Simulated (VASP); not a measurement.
# BaTiO3 (R3m) in VASP: further runs

The runs below take BaTiO3 through single point, with LDA.

Everything below comes from runs of VASP 6.6.1. Logs are shortened: lines on timing, memory, paths and dates and some standing lists are left out, and cuts for length are marked.

## 1. The cell of the first run

The structure is trigonal, space group R3m (No. 160). The conventional cell has a = 5.576 Å, b = 5.576 Å, c = 6.842 Å, α = 90.00°, β = 90.00°, γ = 120.00°. Within 3.4 Å of Ba (site symmetry 3m) lie 12 O at 2.39 to 3.23 Å and 4 Ti at 3.03 to 3.31 Å. Ti (site symmetry 3m) has 6 O at 1.89 to 2.06 Å within 2.5 Å. Within 2.5 Å of O (site symmetry m) lie 2 Ti at 1.89 to 2.06 Å and 1 Ba at 2.39 Å.

## 2. Single point, LDA (atom 1 (Ba) moved -0.450 Å towards its neighbour atom 2 (Ti) at 3.360 Å)

File INCAR:

```
PREC = Accurate
ENCUT = 600
EDIFF = 1E-6
ISMEAR = 0
SIGMA = 0.05
LREAL = False
LASPH = True
NELM = 120
ALGO = Normal
ISIF = 2
LWAVE = False
LCHARG = True
GGA = CA
LELF = True
LVHAR = True
NBANDS = 28
GGA_COMPAT = False
```

File KPOINTS:

```
regular mesh
0
Gamma
  6 6 6
```

File POSCAR:

```
BaTiO3
1.0
    2.7879170987      1.6096046874      2.2805008918
   -2.7879170987      1.6096046874      2.2805008918
    0.0000000000     -3.2192093748      2.2805008918
Ba Ti O
1 1 3
Direct
    0.0662972661      0.0662972661      0.0662972661
    0.5093382133      0.5093382133      0.5093382133
    0.4910325072      0.4910325072      0.9867745297
    0.4910325072      0.9867745297      0.4910325072
    0.9867745297      0.4910325072      0.4910325072
```

Potentials or basis: VASP PAW LDA potentials, release 64 (Ba_sv, Ti_sv, O).

Command:

```sh
$ cat potpaw_LDA.64/Ba_sv/POTCAR potpaw_LDA.64/Ti_sv/POTCAR potpaw_LDA.64/O/POTCAR > POTCAR
$ mpirun -np 1 vasp_std > vasp.out
```

OUTCAR:

```text
PREC = Accurate
   ENCUT = 600
   EDIFF = 1E-6
   ISMEAR = 0
   LREAL = False
   LASPH = True
   NELM = 120
   ISIF = 2
   GGA = CA

 ion  position               nearest neighbor table
   1  0.066  0.066  0.066-   3 2.39   4 2.39   5 2.39   5 2.84   4 2.84   4 2.84   5 2.84   3 2.84
                             3 2.84   2 3.03   3 3.23   4 3.23   5 3.23   2 3.31   2 3.31   2 3.31
   2  0.509  0.509  0.509-   3 1.89   4 1.89   5 1.89   3 2.06   4 2.06   5 2.06   1 3.03   1 3.31
                             1 3.31   1 3.31   1 3.56   1 3.56   1 3.56   1 3.81
   3  0.491  0.491  0.987-   2 1.89   2 2.06   1 2.39   1 2.84   1 2.84   1 3.23
   4  0.491  0.987  0.491-   2 1.89   2 2.06   1 2.39   1 2.84   1 2.84   1 3.23
   5  0.987  0.491  0.491-   2 1.89   2 2.06   1 2.39   1 2.84   1 2.84   1 3.23

  LATTYP: Found a trigonal (rhomboedric) cell.
 ALAT       =     3.9451227251
 COS(alpha) =     0.0012226822

  Lattice vectors:

 A1 = (   2.7879170987,   1.6096046874,   2.2805008918)
 A2 = (  -2.7879170987,   1.6096046874,   2.2805008918)
 A3 = (   0.0000000000,  -3.2192093748,   2.2805008918)

Analysis of symmetry for initial positions (statically):
=====================================================================
 Subroutine PRICEL returns:
 Original cell was already a primitive cell.

 Routine SETGRP: Setting up the symmetry group for a
 trigonal (rhombohedral) supercell.

 Subroutine GETGRP returns: Found  6 space group operations
 (whereof  6 operations were pure point group operations)
 out of a pool of 12 trial point group operations.

The static configuration has the point symmetry C_3v.

Analysis of symmetry for dynamics (positions and initial velocities):
=====================================================================
 Subroutine PRICEL returns:
 Original cell was already a primitive cell.

 Routine SETGRP: Setting up the symmetry group for a
 trigonal (rhombohedral) supercell.

 Subroutine GETGRP returns: Found  6 space group operations
 (whereof  6 operations were pure point group operations)
 out of a pool of 12 trial point group operations.

The dynamic configuration has the point symmetry C_3v.

 Subroutine INISYM returns: Found  6 space group operations
 (whereof  6 operations are pure point group operations),
 and found     1 'primitive' translations

----------------------------------------------------------------------------------------

                                     Primitive cell

  volume of cell :      61.4017

  direct lattice vectors                    reciprocal lattice vectors
     2.787917099  1.609604687  2.280500892     0.179345362  0.103545093  0.146166719
    -2.787917099  1.609604687  2.280500892    -0.179345362  0.103545093  0.146166719
     0.000000000 -3.219209375  2.280500892     0.000000000 -0.207090186  0.146166719

  length of vectors
     3.945122725  3.945122725  3.945122725     0.253477918  0.253477918  0.253477918

  position of ions in fractional coordinates (direct lattice)
     0.066297266  0.066297266  0.066297266
     0.509338213  0.509338213  0.509338213
     0.491032507  0.491032507  0.986774530
     0.491032507  0.986774530  0.491032507
     0.986774530  0.491032507  0.491032507

  ion indices of the primitive-cell ions
   primitive index   ion index
                 1           1
                 2           2
                 3           3
                 4           4
                 5           5

----------------------------------------------------------------------------------------

 KPOINTS: regular mesh

Automatic generation of k-mesh.
 Grid dimensions read from file:
 generate k-points for:    6    6    6

 Generating k-lattice:

  Cartesian coordinates                     Fractional coordinates (reciprocal lattice)
     0.029890894  0.017257515  0.024361120     0.166666667  0.000000000  0.000000000
    -0.029890894  0.017257515  0.024361120     0.000000000  0.166666667  0.000000000
     0.000000000 -0.034515031  0.024361120     0.000000000  0.000000000  0.166666667

  Length of vectors
     0.042246320  0.042246320  0.042246320

  Shift w.r.t. Gamma in fractional coordinates (k-lattice)
     0.000000000  0.000000000  0.000000000

 Subroutine IBZKPT returns following result:
 ===========================================

 Found     32 irreducible k-points:

 Following reciprocal coordinates:
            Coordinates               Weight
  0.000000  0.000000  0.000000      1.000000
  0.166667 -0.000000  0.000000      6.000000
  0.333333 -0.000000  0.000000      6.000000
  0.500000 -0.000000  0.000000      3.000000
  0.166667  0.166667  0.000000      6.000000
  0.333333  0.166667 -0.000000     12.000000
[... 16 lines left out ...]
  0.500000  0.500000  0.166667      6.000000
 -0.333333  0.500000  0.166667     12.000000
 [... further k-points ...]
   k-points           NKPTS =     32   k-points in BZ     NKDIM =     32   number of bands    NBANDS=     28
   number of dos      NEDOS =    301   number of ions     NIONS =      5
   total plane-waves  NPLWV =  32768
   dimension x,y,z NGX =    32 NGY =   32 NGZ =   32
   dimension x,y,z NGXF=    64 NGYF=   64 NGZF=   64
   ions per type =               1   1   3
   NGX,Y,Z   is equivalent  to a cutoff of  13.48, 13.48, 13.48 a.u.
   NGXF,Y,Z  is equivalent  to a cutoff of  26.97, 26.97, 26.97 a.u.
 SYSTEM =  unknown system
   PREC   = accura    normal or accurate (medium, high low for compatibility)
   ISTART =      0    job   : 0-new  1-cont  2-samecut
   ICHARG =      2    charge: 1-file 2-atom 10-const
   ISPIN  =      1    spin polarized calculation?
   LNONCOLLINEAR =      F non collinear calculations
   LSORBIT =      F    spin-orbit coupling
   LASPH  =      T    aspherical Exc in radial PAW
   ENCUT  =  600.0 eV  44.10 Ry    6.64 a.u.   7.88  7.88  7.88*2*pi/ulx,y,z
   NELM   =    120;   NELMIN=  2; NELMDL= -5     # of ELM steps
   EDIFF  = 0.1E-05   stopping-criterion for ELM
   LREAL  =      F    real-space projection
   EDIFFG = 0.1E-04   stopping-criterion for IOM
   NSW    =      0    number of steps for IOM
   IBRION =     -1    ionic relax: 0-MD 1-quasi-New 2-CG
   NFREE  =      0    steps in history (QN), initial steepest desc. (CG)
   ISIF   =      2    stress and relaxation
   ISYM   =      2    0-nonsym 1-usesym 2-fastsym
   POTIM  = 0.5000    time-step for ionic-motion
   TEBEG  =    0.0;   TEEND  =   0.0 temperature during run
   PSTRESS=    0.0 pullay stress
   NELECT =      40.0000    total number of electrons
   NUPDOWN=      -1.0000    fix difference up-down
   EMIN   =  10.00;   EMAX   =-10.00  energy-range for DOS
   EFERMI =   0.00;   METHOD = LEGACY
   ISMEAR =     0;   SIGMA  =   0.05  broadening in eV -4-tet -1-fermi 0-gaus
   EFERMI_NEDOS =   21; number of points for ismear=-14 and -15
   IALGO  =     38    algorithm
   IMIX   =      4    mixing-type and parameters
     AMIX     =   0.40;   BMIX     =  1.00
     AMIX_MAG =   1.60;   BMIX_MAG =  1.00
  volume/ion in A,a.u.               =      12.28        82.87
  Fermi-wavevector in a.u.,A,eV,Ry     =   1.419171  2.681844 27.402752  2.014045
  Thomas-Fermi vector in A             =   2.540219
   LORBIT       =      0    0 simple, 1 ext, 2 COOP (PROOUT), +10 PAW based schemes
   GGA     = CA    functional components
   LHFCALC =     F    Hartree Fock is set to
   AEXX    =    0.0000 exact exchange contribution
   IVDW    =     0    specifies the selected vdW correction
   LEPSILON=     F    determine dielectric tensor
   LRPA    =     F    only Hartree local field effects (RPA)
 non-spin polarized calculation
 Gauss-broadening in eV      SIGMA  =   0.05
  energy-cutoff  :      600.00
  volume of cell :       61.40
 maximum number of plane-waves:      2103
   NGX = 15   NGY = 15   NGZ = 15

 number of electron      40.0000013 magnetization

 Free energy of the ion-electron system (eV)
  ---------------------------------------------------
  ext. energy  EPLUGINS =         0.00000000
  ---------------------------------------------------
  free energy    TOTEN  =       -43.17925379 eV

  energy without entropy =      -43.17925379  energy(sigma->0) =      -43.17925379

 E-fermi :   3.9936     XC(G=0): -11.8930

 val. band max:        3.7148531874   @ k =   0.5000   0.5000   0.5000
 cond. band min:       5.8325731257   @ k =   0.0000   0.0000   0.0000
 fundamental gap:      2.1177199383
 Fermi energy:         3.9936160560

 k-point     1 :       0.0000    0.0000    0.0000
  band No.  band energies     occupation
      1     -51.8520      2.00000
      2     -28.5292      2.00000
      3     -28.5167      2.00000
      4     -28.5167      2.00000
      5     -20.6328      2.00000
      6     -12.9193      2.00000
[... 20 lines left out ...]
     27       9.6632      0.00000
     28      11.2170      0.00000

 k-point     2 :       0.1667   -0.0000    0.0000
  band No.  band energies     occupation
      1     -51.8516      2.00000
      2     -28.5409      2.00000
      3     -28.5219      2.00000
      4     -28.5160      2.00000
      5     -20.5889      2.00000
      6     -12.9992      2.00000
[... 20 lines left out ...]
     27       9.9965      0.00000
     28      11.8240      0.00000

 k-point     3 :       0.3333   -0.0000    0.0000
  band No.  band energies     occupation
      1     -51.8509      2.00000
      2     -28.5744      2.00000
      3     -28.5217      2.00000
      4     -28.5146      2.00000
      5     -20.4983      2.00000
      6     -13.2498      2.00000
[... 20 lines left out ...]
     27      10.8899      0.00000
     28      12.6107      0.00000

 k-point     4 :       0.5000   -0.0000    0.0000
  band No.  band energies     occupation
      1     -51.8505      2.00000
      2     -28.5916      2.00000
      3     -28.5211      2.00000
      4     -28.5139      2.00000
      5     -20.4516      2.00000
      6     -13.3862      2.00000
[... 20 lines left out ...]
     27      11.6418      0.00000
     28      12.5912      0.00000

 k-point     5 :       0.1667    0.1667    0.0000
  band No.  band energies     occupation
      1     -51.8513      2.00000
      2     -28.5440      2.00000
      3     -28.5327      2.00000
      4     -28.5179      2.00000
      5     -20.5487      2.00000
      6     -12.9931      2.00000
[... 20 lines left out ...]
     27      10.5690      0.00000
     28      12.0931      0.00000

 k-point     6 :       0.3333    0.1667   -0.0000
  band No.  band energies     occupation
      1     -51.8505      2.00000
      2     -28.5735      2.00000
      3     -28.5357      2.00000
      4     -28.5168      2.00000
      5     -20.4657      2.00000
      6     -13.1452      2.00000
[... 463 lines left out ...]
      5     -20.3705      2.00000
      6     -12.8726      2.00000
[... 20 lines left out ...]
     27      12.0409      0.00000
     28      13.0792      0.00000

 k-point    22 :      -0.1667    0.3333    0.1667
  band No.  band energies     occupation
      1     -51.8502      2.00000
      2     -28.5725      2.00000
      3     -28.5378      2.00000
      4     -28.5307      2.00000
      5     -20.4344      2.00000
      6     -13.0362      2.00000
[... 20 lines left out ...]
     27      11.6698      0.00000
     28      12.6111      0.00000

 k-point    23 :       0.5000    0.5000    0.1667
  band No.  band energies     occupation
      1     -51.8488      2.00000
      2     -28.5896      2.00000
      3     -28.5797      2.00000
      4     -28.5310      2.00000
      5     -20.3087      2.00000
      6     -12.7227      2.00000
[... 20 lines left out ...]
     27      12.5085      0.00000
     28      13.1223      0.00000

 k-point    24 :      -0.3333    0.5000    0.1667
  band No.  band energies     occupation
      1     -51.8491      2.00000
      2     -28.5873      2.00000
      3     -28.5667      2.00000
      4     -28.5317      2.00000
      5     -20.3379      2.00000
      6     -12.8446      2.00000
[... 20 lines left out ...]
     27      12.1551      0.00000
     28      13.1421      0.00000

 [... further k-points ...]

------------------------ aborting loop because EDIFF is reached ----------------------------------------

  FORCE on cell =-STRESS in cart. coord.  units (eV):
  Direction    XX          YY          ZZ          XY          YZ          ZX
  --------------------------------------------------------------------------------------
  -------------------------------------------------------------------------------------
  Total        2.8047412      2.8047412      7.6624390      0.0000000      0.0000000      0.0000000
  in kB       73.1851208     73.1851208    199.9387780      0.0000000      0.0000000      0.0000000
  external PRESSURE =     115.4363399 kB  Pullay stress =       0.0000000 kB

 VOLUME and BASIS-vectors are now :
 -----------------------------------------------------------------------------
  energy-cutoff  :      600.00
  volume of cell :       61.40
      direct lattice vectors                 reciprocal lattice vectors
     2.787917099  1.609604687  2.280500892     0.179345362  0.103545093  0.146166719
    -2.787917099  1.609604687  2.280500892    -0.179345362  0.103545093  0.146166719
     0.000000000 -3.219209375  2.280500892     0.000000000 -0.207090186  0.146166719

 POSITION                                       TOTAL-FORCE (eV/Angst)
 -----------------------------------------------------------------------------------
      0.00000      0.00000      0.45357         0.000000     -0.000000     -5.131186
      0.00000      0.00000      3.48464         0.000000     -0.000000      1.844463
      0.00000     -1.59590      4.48994         0.000000      0.480241      1.095574
     -1.38209      0.79795      4.48994         0.415901     -0.240121      1.095574
      1.38209      0.79795      4.48994        -0.415901     -0.240121      1.095574
 -----------------------------------------------------------------------------------
    total drift:                                0.000000      0.000001     -0.000148

  FREE ENERGIE OF THE ION-ELECTRON SYSTEM (eV)
  ---------------------------------------------------
  free  energy   TOTEN  =       -43.1792537854 eV

  energy  without entropy=      -43.1792537854  energy(sigma->0) =      -43.17925379
```

Run time: 61 s. Hardware: 1 thread of Intel Xeon (Emerald Rapids), shared host; peak memory 0.2 GiB.

Results:

```yaml
Free_energy: -43.1793 eV
Pressure: 11.5 GPa
Largest_force: 5.131 eV/Å
Band_gap_on_the_k_mesh: 2.12 eV (least direct gap 2.52 eV)
```

Forces on the atoms (eV/Å):
```
Ba   0.000  0.000 -5.131
Ti   0.000  0.000  1.844
O    0.000  0.480  1.096
O    0.416 -0.240  1.096
O   -0.416 -0.240  1.096
```

Caveat: the cell differs from its parent crystal (atom 1 (Ba) moved -0.450 Å towards its neighbour atom 2 (Ti) at 3.360 Å); the stress differs along the axes, from 7 to 20 GPa; spin-orbit coupling is left out, which moves the levels of the heavy elements; forces of over 1 eV/Å act on the atoms, so gaps and moduli don't describe the material at rest. A k mesh can miss the band edges.

## 3. Single point, LDA (atom 1 (Ba) moved -0.300 Å towards its neighbour atom 2 (Ti) at 3.360 Å)

File INCAR:

```
PREC = Accurate ; ENCUT = 600
EDIFF = 1E-6 ; ISMEAR = 0
SIGMA = 0.05 ; LREAL = False
LASPH = True ; NELM = 120
ALGO = Normal ; ISIF = 2
LWAVE = False ; LCHARG = True
GGA = CA ; LELF = True
LVHAR = True ; NBANDS = 28
GGA_COMPAT = False
```

KPOINTS is that of step 2.

Edit POSCAR of step 2 so:

```diff
@@ -8,3 +8,3 @@
 Direct
-    0.0662972661      0.0662972661      0.0662972661
+    0.0443722582      0.0443722582      0.0443722582
     0.5093382133      0.5093382133      0.5093382133
```

Potentials or basis: VASP PAW LDA potentials, release 64 (Ba_sv, Ti_sv, O).

Command:

```sh
$ cat potpaw_LDA.64/Ba_sv/POTCAR potpaw_LDA.64/Ti_sv/POTCAR potpaw_LDA.64/O/POTCAR > POTCAR
$ mpirun -np 1 vasp_std > vasp.out
```

Wall time 40 s (1 thread of Intel Xeon (Emerald Rapids), shared host); peak memory 0.2 GiB.

The run converged. Its results:

```yaml
Free_energy: -43.7696 eV
Pressure: 6.5 GPa
Largest_force: 2.867 eV/Å
Band_gap_on_the_k_mesh: 2.12 eV (least direct gap 2.46 eV)
```

Forces in eV/Å, atoms in the order of the input:
```
Ba   0.000  0.000 -2.867
Ti   0.000  0.000  1.105
O    0.000  0.134  0.587
O    0.116 -0.067  0.587
O   -0.116 -0.067  0.587
```

Stress tensor (GPa, compression positive):
```
 4.40  0.00  0.00
 0.00  4.40  0.00
 0.00  0.00 10.62
```

Levels at points of the mesh, in eV from the valence-band top:
```
           k point  band 18  band 19  band 20  band 21  band 22  band 23
(0.00, 0.00, 0.00)    -0.39    -0.33    -0.33     2.12     2.12     2.26
(0.50, 0.00, 0.00)    -1.55    -0.84    -0.83     2.23     3.73     3.87
(0.50, 0.50, 0.00)    -0.82    -0.69    -0.08     3.82     3.83     4.25
(0.50, 0.50, 0.50)    -0.18    -0.18     0.00     4.46     4.55     4.55
```

Caveat: the cell differs from its parent crystal (atom 1 (Ba) moved -0.300 Å towards its neighbour atom 2 (Ti) at 3.360 Å); the stress differs along the axes, from 4 to 11 GPa; spin-orbit coupling is left out, which moves the levels of the heavy elements; forces of over 1 eV/Å act on the atoms, so gaps and moduli don't describe the material at rest. A k mesh can miss the band edges.

## 4. Single point, LDA (atom 1 (Ba) moved +0.300 Å towards its neighbour atom 2 (Ti) at 3.360 Å)

File INCAR:

```
PREC = Accurate
ENCUT = 600
EDIFF = 1E-6
ISMEAR = 0
SIGMA = 0.05
LREAL = False
LASPH = True
NELM = 120
ALGO = Normal
ISIF = 2
LWAVE = False
LCHARG = True
GGA = CA
LELF = True
LVHAR = True
NBANDS = 28
GGA_COMPAT = False
```

KPOINTS is that of step 3.

Edit POSCAR of step 3 so:

```diff
@@ -8,3 +8,3 @@
 Direct
-    0.0443722582      0.0443722582      0.0443722582
+   -0.0433277732     -0.0433277732     -0.0433277732
     0.5093382133      0.5093382133      0.5093382133
```

Command:

```sh
$ cat potpaw_LDA.64/Ba_sv/POTCAR potpaw_LDA.64/Ti_sv/POTCAR potpaw_LDA.64/O/POTCAR > POTCAR
$ mpirun -np 1 vasp_std > vasp.out
```

Run time: 46 s. Hardware: 1 thread of Intel Xeon 8481C, shared host; peak memory 0.2 GiB.

The run converged. Its results:

```yaml
Free_energy: -43.8242 eV
Pressure: 5.0 GPa
Largest_force: 2.479 eV/Å
Band_gap_on_the_k_mesh: 2.06 eV (least direct gap 2.32 eV)
```

Forces in eV/Å, atoms in the order of the input:
```
Ba   0.000  0.000  2.479
Ti   0.000  0.000 -1.394
O    0.000 -0.068 -0.362
O   -0.059  0.034 -0.362
O    0.059  0.034 -0.362
```

Stress tensor (GPa, compression positive):
```
3.02 0.00 0.00
0.00 3.02 0.00
0.00 0.00 8.87
```

Levels at points of the mesh, in eV from the valence-band top:
```csv
k point,band 17,band 18,band 19,band 20,band 21,band 22,band 23,band 24
"(0.00, 0.00, 0.00)",-1.17,-0.28,-0.28,-0.26,2.06,2.06,2.06,4.52
"(0.50, 0.00, 0.00)",-1.78,-1.43,-0.87,-0.79,2.25,3.79,3.87,4.51
"(0.50, 0.50, 0.00)",-1.70,-0.90,-0.81,-0.09,3.84,3.87,4.26,5.32
"(0.50, 0.50, 0.50)",-2.19,-0.08,-0.08,0.00,4.33,4.55,4.55,6.94
```

Caveat: the cell differs from its parent crystal (atom 1 (Ba) moved +0.300 Å towards its neighbour atom 2 (Ti) at 3.360 Å); the stress differs along the axes, from 3 to 9 GPa; spin-orbit coupling is left out, which moves the levels of the heavy elements; forces of over 1 eV/Å act on the atoms, so gaps and moduli don't describe the material at rest. A k mesh can miss the band edges.

[end of part 1 of 2]
